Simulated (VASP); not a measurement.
# AlAs (F-43m) in VASP: notebook

The runs below take AlAs through single point, with PBE.

Program: VASP 6.6.1. These are calculated values, not measurements. Logs are shortened: lines on timing, memory, paths and dates and some standing lists are left out, and cuts for length are marked.

## 1. The cell of the first run

The structure is cubic, space group F-43m (No. 216). Conventional cell: a = 5.661 Å, b = 5.661 Å, c = 5.661 Å, α = 90.00°, β = 90.00°, γ = 90.00°. As (site symmetry -43m) has 4 Al at 2.45 Å within 3.2 Å. Al (site symmetry -43m) has 4 As at 2.45 Å within 3.2 Å.

## 2. Single point, PBE

Contents of INCAR:

```
PREC     = Accurate       # precision mode
ENCUT    = 500            # plane-wave cutoff, eV
EDIFF    = 1E-6           # SCF threshold, eV
ISMEAR   = 0              # smearing method
SIGMA    = 0.016          # smearing width, eV
LREAL    = F              # projectors in reciprocal space
LASPH    = T              # aspherical terms in the spheres
NELM     = 120            # most SCF steps
ALGO     = Normal         # electronic algorithm
ISIF     = 2              # what is computed and relaxed
LWAVE    = F              # write WAVECAR
LCHARG   = T              # write CHGCAR
GGA      = PE             # functional
LELF     = T              # ELF
LVHAR    = T            
NBANDS   = 11             # bands
GGA_COMPAT= F
```

Contents of KPOINTS:

```
regular mesh
0
Gamma
  8 8 8
```

Contents of POSCAR:

```
AlAs
1.0
    0.0000000000      2.8304000000      2.8304000000
    2.8304000000      0.0000000000      2.8304000000
    2.8304000000      2.8304000000      0.0000000000
As Al
1 1
Direct
    0.7500000000      0.7500000000      0.7500000000
    0.0000000000      0.0000000000      0.0000000000
```

Potentials or basis: VASP PAW PBE potentials, release 64 (As, Al).

Command:

```bash
$ cat potpaw_PBE.64/As/POTCAR potpaw_PBE.64/Al/POTCAR > POTCAR
$ mpirun -np 1 vasp_std > vasp.out
```

OUTCAR:

```text
PREC = Accurate
   ENCUT = 500
   EDIFF = 1E-6
   ISMEAR = 0
   LREAL = F
   LASPH = T
   NELM = 120
   ISIF = 2
   GGA = PE

 ion  position               nearest neighbor table
   1  0.750  0.750  0.750-   2 2.45   2 2.45   2 2.45   2 2.45
   2  0.000  0.000  0.000-   1 2.45   1 2.45   1 2.45   1 2.45

  LATTYP: Found a face centered cubic cell.
 ALAT       =     5.6608000000

  Lattice vectors:

 A1 = (   0.0000000000,   2.8304000000,   2.8304000000)
 A2 = (   2.8304000000,   0.0000000000,   2.8304000000)
 A3 = (   2.8304000000,   2.8304000000,   0.0000000000)

Analysis of symmetry for initial positions (statically):
=====================================================================
 Subroutine PRICEL returns:
 Original cell was already a primitive cell.

 Routine SETGRP: Setting up the symmetry group for a
 face centered cubic supercell.

 Subroutine GETGRP returns: Found 24 space group operations
 (whereof 24 operations were pure point group operations)
 out of a pool of 48 trial point group operations.

The static configuration has the point symmetry T_d .

Analysis of symmetry for dynamics (positions and initial velocities):
=====================================================================
 Subroutine PRICEL returns:
 Original cell was already a primitive cell.

 Routine SETGRP: Setting up the symmetry group for a
 face centered cubic supercell.

 Subroutine GETGRP returns: Found 24 space group operations
 (whereof 24 operations were pure point group operations)
 out of a pool of 48 trial point group operations.

The dynamic configuration has the point symmetry T_d .

 Subroutine INISYM returns: Found 24 space group operations
 (whereof 24 operations are pure point group operations),
 and found     1 'primitive' translations

----------------------------------------------------------------------------------------

                                     Primitive cell

  volume of cell :      45.3496

  direct lattice vectors                    reciprocal lattice vectors
     0.000000000  2.830400000  2.830400000    -0.176653477  0.176653477  0.176653477
     2.830400000  0.000000000  2.830400000     0.176653477 -0.176653477  0.176653477
     2.830400000  2.830400000  0.000000000     0.176653477  0.176653477 -0.176653477

  length of vectors
     4.002790067  4.002790067  4.002790067     0.305972797  0.305972797  0.305972797

  position of ions in fractional coordinates (direct lattice)
     0.750000000  0.750000000  0.750000000
     0.000000000  0.000000000  0.000000000

  ion indices of the primitive-cell ions
   primitive index   ion index
                 1           1
                 2           2

----------------------------------------------------------------------------------------

 KPOINTS: regular mesh

Automatic generation of k-mesh.
 Grid dimensions read from file:
 generate k-points for:    8    8    8

 Generating k-lattice:

  Cartesian coordinates                     Fractional coordinates (reciprocal lattice)
    -0.022081685  0.022081685  0.022081685     0.125000000  0.000000000  0.000000000
     0.022081685 -0.022081685  0.022081685     0.000000000  0.125000000  0.000000000
     0.022081685  0.022081685 -0.022081685     0.000000000  0.000000000  0.125000000

  Length of vectors
     0.038246600  0.038246600  0.038246600

  Shift w.r.t. Gamma in fractional coordinates (k-lattice)
     0.000000000  0.000000000  0.000000000

 Subroutine IBZKPT returns following result:
 ===========================================

 Found     29 irreducible k-points:

 Following reciprocal coordinates:
            Coordinates               Weight
  0.000000  0.000000  0.000000      1.000000
  0.125000  0.000000  0.000000      8.000000
  0.250000  0.000000  0.000000      8.000000
  0.375000  0.000000  0.000000      8.000000
  0.500000  0.000000  0.000000      4.000000
  0.125000  0.125000  0.000000      6.000000
[... 16 lines left out ...]
  0.500000  0.250000  0.125000     48.000000
 -0.375000  0.250000  0.125000     24.000000
 [... further k-points ...]
   k-points           NKPTS =     29   k-points in BZ     NKDIM =     29   number of bands    NBANDS=     11
   number of dos      NEDOS =    301   number of ions     NIONS =      2
   total plane-waves  NPLWV =  27000
   dimension x,y,z NGX =    30 NGY =   30 NGZ =   30
   dimension x,y,z NGXF=    60 NGYF=   60 NGZF=   60
   ions per type =               1   1
   NGX,Y,Z   is equivalent  to a cutoff of  12.46, 12.46, 12.46 a.u.
   NGXF,Y,Z  is equivalent  to a cutoff of  24.92, 24.92, 24.92 a.u.
 SYSTEM =  unknown system
   PREC   = accura    normal or accurate (medium, high low for compatibility)
   ISTART =      0    job   : 0-new  1-cont  2-samecut
   ICHARG =      2    charge: 1-file 2-atom 10-const
   ISPIN  =      1    spin polarized calculation?
   LNONCOLLINEAR =      F non collinear calculations
   LSORBIT =      F    spin-orbit coupling
   LASPH  =      T    aspherical Exc in radial PAW
   ENCUT  =  500.0 eV  36.75 Ry    6.06 a.u.   7.30  7.30  7.30*2*pi/ulx,y,z
   NELM   =    120;   NELMIN=  2; NELMDL= -5     # of ELM steps
   EDIFF  = 0.1E-05   stopping-criterion for ELM
   LREAL  =      F    real-space projection
   EDIFFG = 0.1E-04   stopping-criterion for IOM
   NSW    =      0    number of steps for IOM
   IBRION =     -1    ionic relax: 0-MD 1-quasi-New 2-CG
   NFREE  =      0    steps in history (QN), initial steepest desc. (CG)
   ISIF   =      2    stress and relaxation
   ISYM   =      2    0-nonsym 1-usesym 2-fastsym
   POTIM  = 0.5000    time-step for ionic-motion
   TEBEG  =    0.0;   TEEND  =   0.0 temperature during run
   PSTRESS=    0.0 pullay stress
   NELECT =       8.0000    total number of electrons
   NUPDOWN=      -1.0000    fix difference up-down
   EMIN   =  10.00;   EMAX   =-10.00  energy-range for DOS
   EFERMI =   0.00;   METHOD = LEGACY
   ISMEAR =     0;   SIGMA  =   0.02  broadening in eV -4-tet -1-fermi 0-gaus
   EFERMI_NEDOS =   21; number of points for ismear=-14 and -15
   IALGO  =     38    algorithm
   IMIX   =      4    mixing-type and parameters
     AMIX     =   0.40;   BMIX     =  1.00
     AMIX_MAG =   1.60;   BMIX_MAG =  1.00
  volume/ion in A,a.u.               =      22.67       153.02
  Fermi-wavevector in a.u.,A,eV,Ry     =   0.918150  1.735052 11.469706  0.843000
  Thomas-Fermi vector in A             =   2.043199
   LORBIT       =      0    0 simple, 1 ext, 2 COOP (PROOUT), +10 PAW based schemes
   GGA     = PE    functional components
   LHFCALC =     F    Hartree Fock is set to
   AEXX    =    0.0000 exact exchange contribution
   IVDW    =     0    specifies the selected vdW correction
   LEPSILON=     F    determine dielectric tensor
   LRPA    =     F    only Hartree local field effects (RPA)
 non-spin polarized calculation
 Gauss-broadening in eV      SIGMA  =   0.02
  energy-cutoff  :      500.00
  volume of cell :       45.35
 maximum number of plane-waves:      1174
 NGX is ok and might be reduce to    30
   NGX = 15   NGY = 15   NGZ = 15

 number of electron       8.0000000 magnetization

 Free energy of the ion-electron system (eV)
  ---------------------------------------------------
  ext. energy  EPLUGINS =         0.00000000
  ---------------------------------------------------
  free energy    TOTEN  =        -9.37337491 eV

  energy without entropy =       -9.37337491  energy(sigma->0) =       -9.37337491

 E-fermi :   4.0306     XC(G=0):  -9.0416

 val. band max:        3.8894435197   @ k =   0.0000   0.0000   0.0000
 cond. band min:       5.3241035171   @ k =   0.5000   0.5000   0.0000
 fundamental gap:      1.4346599974
 Fermi energy:         4.0306030621

 k-point     1 :       0.0000    0.0000    0.0000
  band No.  band energies     occupation
      1      -7.9754      2.00000
      2       3.8894      2.00000
      3       3.8894      2.00000
      4       3.8894      2.00000
      5       5.9506      0.00000
      6       8.1766      0.00000
      7       8.1766      0.00000
      8       8.1766      0.00000
      9      12.7603      0.00000
     10      12.9008      0.00000
     11      12.9008      0.00000

 k-point     2 :       0.1250    0.0000    0.0000
  band No.  band energies     occupation
      1      -7.8224      2.00000
      2       2.4637      2.00000
      3       3.7282      2.00000
      4       3.7282      2.00000
      5       6.6911      0.00000
      6       8.4589      0.00000
      7       8.4589      0.00000
      8       8.5867      0.00000
      9      12.2983      0.00000
     10      12.2983      0.00000
     11      13.4803      0.00000

 k-point     3 :       0.2500    0.0000    0.0000
  band No.  band energies     occupation
      1      -7.3978      2.00000
      2       0.5041      2.00000
      3       3.4102      2.00000
      4       3.4102      2.00000
      5       6.5078      0.00000
      6       8.8006      0.00000
      7       8.8006      0.00000
      8      10.3450      0.00000
      9      12.1956      0.00000
     10      12.1956      0.00000
     11      13.2879      0.00000

 k-point     4 :       0.3750    0.0000    0.0000
  band No.  band energies     occupation
      1      -6.8482      2.00000
      2      -1.0460      2.00000
      3       3.1563      2.00000
      4       3.1563      2.00000
      5       6.1627      0.00000
      6       8.6860      0.00000
      7       8.6860      0.00000
      8      11.6050      0.00000
      9      13.4948      0.00000
     10      13.4948      0.00000
     11      13.6326      0.00000

 k-point     5 :       0.5000    0.0000    0.0000
  band No.  band energies     occupation
      1      -6.5543      2.00000
      2      -1.6826      2.00000
      3       3.0640      2.00000
      4       3.0640      2.00000
      5       6.0329      0.00000
      6       8.5694      0.00000
      7       8.5694      0.00000
      8      11.6399      0.00000
      9      15.0847      0.00000
     10      15.4503      0.00000
     11      15.4503      0.00000
[... 211 lines left out ...]
 k-point    21 :       0.5000    0.5000    0.0000
  band No.  band energies     occupation
      1      -6.0033      2.00000
      2      -1.5428      2.00000
      3       1.7153      2.00000
      4       1.7153      2.00000
      5       5.3241      0.00000
      6       6.1819      0.00000
      7      14.2251      0.00000
      8      14.2251      0.00000
      9      15.6644      0.00000
     10      16.4475      0.00000
     11      16.4475      0.00000

 k-point    22 :       0.3750    0.2500    0.1250
  band No.  band energies     occupation
      1      -7.0424      2.00000
      2       0.1261      2.00000
      3       1.9348      2.00000
      4       2.9129      2.00000
      5       7.4838      0.00000
      6       8.1694      0.00000
      7       9.1910      0.00000
      8      10.4191      0.00000
      9      12.0691      0.00000
     10      14.3330      0.00000
     11      15.9287      0.00000

 k-point    23 :       0.5000    0.2500    0.1250
  band No.  band energies     occupation
      1      -6.5475      2.00000
      2      -0.8906      2.00000
      3       1.3496      2.00000
      4       2.5306      2.00000
      5       7.5704      0.00000
      6       8.3514      0.00000
      7       9.6782      0.00000
      8      10.7572      0.00000
      9      13.2371      0.00000
     10      14.4454      0.00000
     11      16.0694      0.00000

 k-point    24 :      -0.3750    0.2500    0.1250
  band No.  band energies     occupation
      1      -6.2915      2.00000
      2      -1.3725      2.00000
      3       1.1989      2.00000
      4       2.3470      2.00000
      5       7.5594      0.00000
      6       8.1347      0.00000
      7      10.5704      0.00000
      8      11.5338      0.00000
      9      12.2501      0.00000
     10      14.9028      0.00000
     11      16.1901      0.00000

 [... further k-points ...]
[... 5 lines left out ...]
  --------------------------------------------------------------------------------------
  -------------------------------------------------------------------------------------
  Total        0.7846644      0.7846644      0.7846644      0.0000000      0.0000000      0.0000000
  in kB       27.7217780     27.7217780     27.7217780      0.0000000      0.0000000      0.0000000
  external PRESSURE =      27.7217780 kB  Pullay stress =       0.0000000 kB

 VOLUME and BASIS-vectors are now :
 -----------------------------------------------------------------------------
  energy-cutoff  :      500.00
  volume of cell :       45.35
      direct lattice vectors                 reciprocal lattice vectors
     0.000000000  2.830400000  2.830400000    -0.176653477  0.176653477  0.176653477
     2.830400000  0.000000000  2.830400000     0.176653477 -0.176653477  0.176653477
     2.830400000  2.830400000  0.000000000     0.176653477  0.176653477 -0.176653477

 POSITION                                       TOTAL-FORCE (eV/Angst)
 -----------------------------------------------------------------------------------
      4.24560      4.24560      4.24560        -0.000000     -0.000000     -0.000000
      0.00000      0.00000      0.00000         0.000000      0.000000      0.000000
 -----------------------------------------------------------------------------------
    total drift:                                0.000000      0.000000      0.000000

  FREE ENERGIE OF THE ION-ELECTRON SYSTEM (eV)
  ---------------------------------------------------
  free  energy   TOTEN  =        -9.3733749064 eV

  energy  without entropy=       -9.3733749064  energy(sigma->0) =       -9.37337491
```

Run time: 14 s. Hardware: 1 thread of Intel Xeon Platinum 8259CL at 2.50GHz (Skylake/Cascade Lake), shared host; peak memory 0.17 GiB.

Results:

```
Free energy            : -9.3734 eV
Pressure               : 2.8 GPa
Band gap on the k mesh : 1.43 eV (least direct gap 2.06 eV)
```

Levels at points of the mesh, in eV from the valence-band top:
```csv
k point,band 1,band 2,band 3,band 4,band 5,band 6,band 7,band 8,band 9
"(0.00, 0.00, 0.00)",-11.86,0.00,0.00,0.00,2.06,4.29,4.29,4.29,8.87
"(0.50, 0.00, 0.00)",-10.44,-5.57,-0.83,-0.83,2.14,4.68,4.68,7.75,11.20
"(0.50, 0.50, 0.00)",-9.89,-5.43,-2.17,-2.17,1.43,2.29,10.34,10.34,11.78
```

## 3. Single point, PBE

Contents of INCAR:

```
  PREC = Accurate
  ENCUT = 500
  EDIFF = 1E-6
  ISMEAR = 0
  SIGMA = 0.018000000000000002
  LREAL = F
  LASPH = T
  NELM = 120
  ALGO = Normal
  ISIF = 2
  LWAVE = F
  LCHARG = F
  GGA = PE
  NBANDS = 11
  GGA_COMPAT = F
```

Contents of KPOINTS:

```
Automatic mesh
0
Gamma
  8 8 8
```

POSCAR is that of step 2.

Potentials or basis: VASP PAW PBE potentials, release 64 (As, Al).

Command:

```bash
$ cat potpaw_PBE.64/As/POTCAR potpaw_PBE.64/Al/POTCAR > POTCAR
$ mpirun -np 1 vasp_std > vasp.out
```

It took 13 s on 1 thread of Intel Xeon Platinum 8259CL at 2.50GHz (Skylake/Cascade Lake), shared host; peak memory 0.17 GiB.

Results (log left out):

| Property | Result |
| --- | --- |
| Free energy | -9.3734 eV |
| Pressure | 2.8 GPa |
| Band gap on the k mesh | 1.43 eV (least direct gap 2.06 eV) |

Levels at points of the mesh, in eV from the valence-band top:
| k point | band 2 | band 3 | band 4 | band 5 | band 6 | band 7 |
| --- | --- | --- | --- | --- | --- | --- |
| (0.00, 0.00, 0.00) | 0.00 | 0.00 | 0.00 | 2.06 | 4.29 | 4.29 |
| (0.50, 0.00, 0.00) | -5.57 | -0.83 | -0.83 | 2.14 | 4.68 | 4.68 |
| (0.50, 0.50, 0.00) | -5.43 | -2.17 | -2.17 | 1.43 | 2.29 | 10.34 |

A k mesh can miss the band edges.

## 4. Single point, PBE

Contents of INCAR:

```
  ALGO = Normal
  EDIFF = 1E-6
  ENCUT = 500
  GGA = PE
  GGA_COMPAT = False
  ISIF = 2
  ISMEAR = 0
  LASPH = True
  LCHARG = False
  LREAL = False
  LWAVE = False
  NBANDS = 11
  NELM = 120
  PREC = Accurate
  SIGMA = 0.019000000000000003
```

Contents of KPOINTS:

```
k-points
0
Gamma
  8 8 8
```

POSCAR is that of step 3.

Command:

```bash
$ cat potpaw_PBE.64/As/POTCAR potpaw_PBE.64/Al/POTCAR > POTCAR
$ mpirun -np 1 vasp_std > vasp.out
```

It took 13 s on 1 thread of Intel Xeon Platinum 8259CL at 2.50GHz (Skylake/Cascade Lake), shared host; peak memory 0.17 GiB.

Results (log left out):

```
Free energy            : -9.3734 eV
Pressure               : 2.8 GPa
Band gap on the k mesh : 1.43 eV (least direct gap 2.06 eV)
```

Levels at points of the mesh, in eV from the valence-band top:
| k point | band 1 | band 2 | band 3 | band 4 | band 5 | band 6 | band 7 | band 8 |
| --- | --- | --- | --- | --- | --- | --- | --- | --- |
| (0.00, 0.00, 0.00) | -11.86 | 0.00 | 0.00 | 0.00 | 2.06 | 4.29 | 4.29 | 4.29 |
| (0.50, 0.00, 0.00) | -10.44 | -5.57 | -0.83 | -0.83 | 2.14 | 4.68 | 4.68 | 7.75 |
| (0.50, 0.50, 0.00) | -9.89 | -5.43 | -2.17 | -2.17 | 1.43 | 2.29 | 10.34 | 10.34 |

## 5. Overview

| smearing | gap on the mesh (eV) | pressure (GPa) |
| --- | --- | --- |
| gaussian 0.016 eV | 1.43 | 2.8 |
| gaussian 0.018 eV | 1.43 | 2.8 |
| gaussian 0.019 eV | 1.43 | 2.8 |

Alike in all rows: task single point; level PBE; potentials or basis VASP PAW PBE potentials, release 64 (As, Al); no spin polarisation; cell as given; k mesh 8 × 8 × 8; cutoff (eV) 500.

Total energies depend on the potentials used, so only differences within one code and one set of settings carry meaning.
